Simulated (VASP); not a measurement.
# InSb (R3m) in VASP: relaxation of the atoms with PBEsol

Aim: the relaxation of the atoms of InSb with PBEsol.

All numbers are computed with VASP 6.6.1; they aren't measurements. Logs are shortened: lines on timing, memory, paths and dates and some standing lists are left out, and cuts for length are marked.

**1. The cell of the first run**

Symmetry: R3m, No. 160, trigonal system. Conventional cell: a = 4.587 Å, b = 4.587 Å, c = 11.519 Å, α = 90.00°, β = 90.00°, γ = 120.00°. Within 3.7 Å of In (site symmetry 3m) lie 4 Sb at 2.82 to 2.88 Å. Sb (site symmetry 3m) has 4 In at 2.82 to 2.88 Å within 3.7 Å.

**2. Relaxation of the atoms, PBEsol (strained cell)**

The input, INCAR:

```
SYSTEM = InSb
PREC = Accurate
ENCUT = 450
EDIFF = 1E-7
ISMEAR = 0
SIGMA = 0.1
LREAL = .False.
LASPH = .True.
NELM = 120
ALGO = Normal
ISIF = 2
LWAVE = .False.
LCHARG = .False.
GGA = PS
IBRION = 2
NSW = 60
EDIFFG = -0.002
GGA_COMPAT = .False.
NELMIN = 4
```

The input, KPOINTS:

```
regular mesh
0
Gamma
  9 9 9
  0 0 0
```

The input, POSCAR:

```
InSb
1.0
    0.0543330852      3.2980182705      3.2980182705
    3.2980182705      0.0543330852      3.2980182705
    3.2980182705      3.2980182705      0.0543330852
In Sb
1 1
Direct
    0.0000000000      0.0000000000      0.0000000000
    0.2500000000      0.2500000000      0.2500000000
```

Potentials or basis: VASP PAW PBE potentials, release 64 (In_d, Sb).

The run is started by

```
> cat potpaw_PBE.64/In_d/POTCAR potpaw_PBE.64/Sb/POTCAR > POTCAR
> mpirun -np 1 vasp_std > vasp.out
```

OUTCAR:

```text
SYSTEM = InSb
   PREC = Accurate
   ENCUT = 450
   EDIFF = 1E-7
   ISMEAR = 0
   LREAL = .False.
   LASPH = .True.
   NELM = 120
   ISIF = 2
   GGA = PS
   IBRION = 2
   NSW = 60
   EDIFFG = -0.002
   NELMIN = 4

 ion  position               nearest neighbor table
   1  0.000  0.000  0.000-   2 2.82   2 2.82   2 2.82   2 2.88
   2  0.250  0.250  0.250-   1 2.82   1 2.82   1 2.82   1 2.88

  LATTYP: Found a trigonal (rhomboedric) cell.
 ALAT       =     4.6644186250
 COS(alpha) =     0.5164043864

  Lattice vectors:

 A1 = (   0.0543330852,   3.2980182705,   3.2980182705)
 A2 = (   3.2980182705,   0.0543330852,   3.2980182705)
 A3 = (   3.2980182705,   3.2980182705,   0.0543330852)

Analysis of symmetry for initial positions (statically):
=====================================================================
 Subroutine PRICEL returns:
 Original cell was already a primitive cell.

 Routine SETGRP: Setting up the symmetry group for a
 trigonal (rhombohedral) supercell.

 Subroutine GETGRP returns: Found  6 space group operations
 (whereof  6 operations were pure point group operations)
 out of a pool of 12 trial point group operations.

The static configuration has the point symmetry C_3v.

Analysis of symmetry for dynamics (positions and initial velocities):
=====================================================================
 Subroutine PRICEL returns:
 Original cell was already a primitive cell.

 Routine SETGRP: Setting up the symmetry group for a
 trigonal (rhombohedral) supercell.

 Subroutine GETGRP returns: Found  6 space group operations
 (whereof  6 operations were pure point group operations)
 out of a pool of 12 trial point group operations.

The dynamic configuration has the point symmetry C_3v.

 Subroutine INISYM returns: Found  6 space group operations
 (whereof  6 operations are pure point group operations),
 and found     1 'primitive' translations

----------------------------------------------------------------------------------------

                                     Primitive cell

  volume of cell :      69.9718

  direct lattice vectors                    reciprocal lattice vectors
     0.054333085  3.298018271  3.298018271    -0.155405022  0.152886302  0.152886302
     3.298018271  0.054333085  3.298018271     0.152886302 -0.155405022  0.152886302
     3.298018271  3.298018271  0.054333085     0.152886302  0.152886302 -0.155405022

  length of vectors
     4.664418625  4.664418625  4.664418625     0.266268968  0.266268968  0.266268968

  position of ions in fractional coordinates (direct lattice)
     0.000000000  0.000000000  0.000000000
     0.250000000  0.250000000  0.250000000

  ion indices of the primitive-cell ions
   primitive index   ion index
                 1           1
                 2           2

----------------------------------------------------------------------------------------

 KPOINTS: regular mesh

Automatic generation of k-mesh.
 Grid dimensions read from file:
 generate k-points for:    9    9    9

 Generating k-lattice:

  Cartesian coordinates                     Fractional coordinates (reciprocal lattice)
    -0.017267225  0.016987367  0.016987367     0.111111111  0.000000000  0.000000000
     0.016987367 -0.017267225  0.016987367     0.000000000  0.111111111  0.000000000
     0.016987367  0.016987367 -0.017267225     0.000000000  0.000000000  0.111111111

  Length of vectors
     0.029585441  0.029585441  0.029585441

  Shift w.r.t. Gamma in fractional coordinates (k-lattice)
     0.000000000  0.000000000  0.000000000

 Subroutine IBZKPT returns following result:
 ===========================================

 Found     85 irreducible k-points:

 Following reciprocal coordinates:
            Coordinates               Weight
  0.000000  0.000000  0.000000      1.000000
  0.111111 -0.000000 -0.000000      6.000000
  0.222222  0.000000  0.000000      6.000000
  0.333333 -0.000000  0.000000      6.000000
  0.444444  0.000000  0.000000      6.000000
  0.111111  0.111111  0.000000      6.000000
[... 16 lines left out ...]
 -0.333333  0.333333  0.000000      6.000000
  0.444444  0.444444 -0.000000      6.000000
 [... further k-points ...]
   k-points           NKPTS =     85   k-points in BZ     NKDIM =     85   number of bands    NBANDS=     13
   number of dos      NEDOS =    301   number of ions     NIONS =      2
   total plane-waves  NPLWV =  32768
   dimension x,y,z NGX =    32 NGY =   32 NGZ =   32
   dimension x,y,z NGXF=    64 NGYF=   64 NGZF=   64
   ions per type =               1   1
   NGX,Y,Z   is equivalent  to a cutoff of  11.41, 11.41, 11.41 a.u.
   NGXF,Y,Z  is equivalent  to a cutoff of  22.81, 22.81, 22.81 a.u.
 SYSTEM =  InSb
   PREC   = accura    normal or accurate (medium, high low for compatibility)
   ISTART =      0    job   : 0-new  1-cont  2-samecut
   ICHARG =      2    charge: 1-file 2-atom 10-const
   ISPIN  =      1    spin polarized calculation?
   LNONCOLLINEAR =      F non collinear calculations
   LSORBIT =      F    spin-orbit coupling
   LASPH  =      T    aspherical Exc in radial PAW
   ENCUT  =  450.0 eV  33.07 Ry    5.75 a.u.   8.07  8.07  8.07*2*pi/ulx,y,z
   NELM   =    120;   NELMIN=  4; NELMDL= -5     # of ELM steps
   EDIFF  = 0.1E-06   stopping-criterion for ELM
   LREAL  =      F    real-space projection
   EDIFFG = -.2E-02   stopping-criterion for IOM
   NSW    =     60    number of steps for IOM
   IBRION =      2    ionic relax: 0-MD 1-quasi-New 2-CG
   NFREE  =      1    steps in history (QN), initial steepest desc. (CG)
   ISIF   =      2    stress and relaxation
   ISYM   =      2    0-nonsym 1-usesym 2-fastsym
   POTIM  = 0.5000    time-step for ionic-motion
   TEBEG  =    0.0;   TEEND  =   0.0 temperature during run
   PSTRESS=    0.0 pullay stress
   NELECT =      18.0000    total number of electrons
   NUPDOWN=      -1.0000    fix difference up-down
   EMIN   =  10.00;   EMAX   =-10.00  energy-range for DOS
   EFERMI =   0.00;   METHOD = LEGACY
   ISMEAR =     0;   SIGMA  =   0.10  broadening in eV -4-tet -1-fermi 0-gaus
   EFERMI_NEDOS =   21; number of points for ismear=-14 and -15
   IALGO  =     38    algorithm
   IMIX   =      4    mixing-type and parameters
     AMIX     =   0.40;   BMIX     =  1.00
     AMIX_MAG =   1.60;   BMIX_MAG =  1.00
  volume/ion in A,a.u.               =      34.99       236.10
  Fermi-wavevector in a.u.,A,eV,Ry     =   1.041177  1.967539 14.749392  1.084050
  Thomas-Fermi vector in A             =   2.175786
   LORBIT       =      0    0 simple, 1 ext, 2 COOP (PROOUT), +10 PAW based schemes
   GGA     = PS    functional components
   LHFCALC =     F    Hartree Fock is set to
   AEXX    =    0.0000 exact exchange contribution
   IVDW    =     0    specifies the selected vdW correction
   LEPSILON=     F    determine dielectric tensor
   LRPA    =     F    only Hartree local field effects (RPA)
 conjugate gradient relaxation of ions
 non-spin polarized calculation
 Gauss-broadening in eV      SIGMA  =   0.10
  energy-cutoff  :      450.00
  volume of cell :       69.97
 maximum number of plane-waves:      1536
   NGX = 17   NGY = 17   NGZ = 17

--------------------------------------- Ionic step        1  -------------------------------------------

 number of electron      18.0000008 magnetization

 Free energy of the ion-electron system (eV)
  ---------------------------------------------------
  ext. energy  EPLUGINS =         0.00000000
  ---------------------------------------------------
  free energy    TOTEN  =        -7.69017520 eV

  energy without entropy =       -7.68994217  energy(sigma->0) =       -7.69005869

------------------------ aborting loop because EDIFF is reached ----------------------------------------

  FORCE on cell =-STRESS in cart. coord.  units (eV):
  Direction    XX          YY          ZZ          XY          YZ          ZX
  --------------------------------------------------------------------------------------
  -------------------------------------------------------------------------------------
  Total       -0.1478226     -0.1478226     -0.1478226     -0.3064342     -0.3064342     -0.3064342
  in kB       -3.3847626     -3.3847626     -3.3847626     -7.0165669     -7.0165669     -7.0165669
  external PRESSURE =      -3.3847626 kB  Pullay stress =       0.0000000 kB
[... 93 lines left out ...]
  energy  without entropy=       -7.6927614759  energy(sigma->0) =       -7.69286446

--------------------------------------- Ionic step        4  -------------------------------------------

 number of electron      18.0000008 magnetization

 Free energy of the ion-electron system (eV)
  ---------------------------------------------------
  ext. energy  EPLUGINS =         0.00000000
  ---------------------------------------------------
  free energy    TOTEN  =        -7.69296925 eV

  energy without entropy =       -7.69276297  energy(sigma->0) =       -7.69286611

 E-fermi :   4.7311     XC(G=0):  -8.7474

 val. band max:        4.7224093643   @ k =   0.0000   0.0000   0.0000
 cond. band min:       5.0391378060   @ k =   0.4444   0.0000   0.0000
 fundamental gap:      0.3167284417
 Fermi energy:         4.7310655221

 k-point     1 :       0.0000    0.0000    0.0000
  band No.  band energies     occupation
      1      -9.8177      2.00000
      2      -9.8177      2.00000
      3      -9.8165      2.00000
      4      -9.7387      2.00000
      5      -9.7387      2.00000
      6      -5.9042      2.00000
      7       4.2189      2.00000
      8       4.5595      1.98474
      9       4.7224      1.09743
     10       4.7224      1.09743
     11       7.4922      0.00000
     12       7.6631      0.00000
     13       7.6631      0.00000
[... 353 lines left out ...]
 k-point    24 :       0.4444    0.4444   -0.0000
  band No.  band energies     occupation
      1      -9.8894      2.00000
      2      -9.7797      2.00000
      3      -9.7770      2.00000
      4      -9.7556      2.00000
      5      -9.7304      2.00000
      6      -4.1317      2.00000
      7      -1.0046      2.00000
      8       2.4486      2.00000
      9       2.5988      2.00000
     10       5.8194      0.00000
     11       6.1849      0.00000
     12      12.2727      0.00000
     13      12.2944      0.00000

 [... further k-points ...]

------------------------ aborting loop because EDIFF is reached ----------------------------------------

  FORCE on cell =-STRESS in cart. coord.  units (eV):
  Direction    XX          YY          ZZ          XY          YZ          ZX
  --------------------------------------------------------------------------------------
  -------------------------------------------------------------------------------------
  Total       -0.1675770     -0.1675770     -0.1675770     -0.1998189     -0.1998189     -0.1998189
  in kB       -3.8370888     -3.8370888     -3.8370888     -4.5753457     -4.5753457     -4.5753457
  external PRESSURE =      -3.8370888 kB  Pullay stress =       0.0000000 kB
[... 17 lines left out ...]
  FREE ENERGIE OF THE ION-ELECTRON SYSTEM (eV)
  ---------------------------------------------------
  free  energy   TOTEN  =        -7.6929692523 eV

  energy  without entropy=       -7.6927629652  energy(sigma->0) =       -7.69286611

 reached required accuracy - stopping structural energy minimisation
```

Run time: 4 min. Hardware: 1 thread of AMD EPYC 7R43 (Zen 3), shared host; peak memory 0.17 GiB.

What came out:

* Free energy: -7.6930 eV
* Energy gained by relaxing: 1.4 meV/atom
* Ionic steps: 4
* Pressure after relaxing: -0.4 GPa
* Band gap on the k mesh: zero (filled and empty bands touch)

The path:
```
step  energy change (eV)  largest force (eV/Å)  pressure (GPa)
   1              0.0000                0.1810           -0.34
   2             -0.0023                0.0794           -0.37
   3             -0.0028                0.0045           -0.39
   4             -0.0028                0.0005           -0.38
```

Final structure:
```
In Sb
1.0
     0.05433    3.29802    3.29802
     3.29802    0.05433    3.29802
     3.29802    3.29802    0.05433
In Sb
1 1
Direct
  0.00132 0.00132 0.00132
  0.24868 0.24868 0.24868
```

Levels at points of the mesh, in eV from the Fermi level:
```tsv
k point	band 6	band 7	band 8	band 9	band 10	band 11	band 12	band 13
(0.00, 0.00, 0.00)	-10.64	-0.51	-0.17	-0.01	-0.01	2.76	2.93	2.93
```

Caveat: the cell differs from its parent crystal (strained cell); semilocal functionals underestimate gaps, and a narrow one can read as zero; the PAW data sets were made with another functional, which shifts forces and pressure a little; spin-orbit coupling is left out, which moves the levels of the heavy elements.

The gap in the log of VASP goes by the Fermi energy; the results here count the filled bands.